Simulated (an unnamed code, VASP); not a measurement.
# Two plane-wave programs on InP

```
In P
1.0
     0.00000    3.37476    2.81324
     2.81324    0.00000    2.81324
     2.81324    3.37476    0.00000
In P
1 1
Direct
  0.00000 0.00000 0.00000
  0.75000 0.75000 0.75000
```

Alike in both runs: task single point; functional LDA; k mesh 12 × 12 × 12; occupations gaussian, width 0.05 eV; no spin polarisation.

|  | VASP | unnamed code |
| --- | --- | --- |
| version | VASP 6.6.1 | unnamed code |
| potentials or method | VASP PAW LDA potentials, release 64 (In_d, P), cutoff 520 eV | scalar-relativistic, plane waves, PAW |
| valence electrons in the cell | 18 | 18 |

The unnamed code gave:

- gap on the k mesh at the Fermi level (eV): none
- pressure (GPa): -5.0
- traceless stress, the component that is largest in VASP (GPa): -7.11

**Question.** Estimate VASP's values.

**Answer.** gap on the k mesh at the Fermi level (eV): none; pressure (GPa): -5.0; traceless stress, the component that is largest in VASP (GPa): -7.12.

LDA's correlation is that of Perdew and Zunger in VASP and of Perdew and Wang (1992) in the unnamed code. A gap of «none» marks a metal or a gap that the smearing closes.

How long it took:

|  | VASP | unnamed code |
| --- | --- | --- |
| wall time | not given | 5.5 s |
| run on | 1 core | 1 thread |
| processor | Intel Xeon Platinum 8259CL (Skylake/Cascade Lake) | Intel Xeon 6975P-C (Granite Rapids) |
| launch command | `mpirun -np 1 vasp_std > vasp.out` | `dft run input.yaml --threads 1 --pin off --max-ram 2048MiB --backend cpu --events-out ev --progress --plain --runs-dir out` |

Each time is that of a single run on a shared host, so it is rough. A run may also have computed things that aren't shown. The unnamed code was a development build. These times show the scale of the cost.
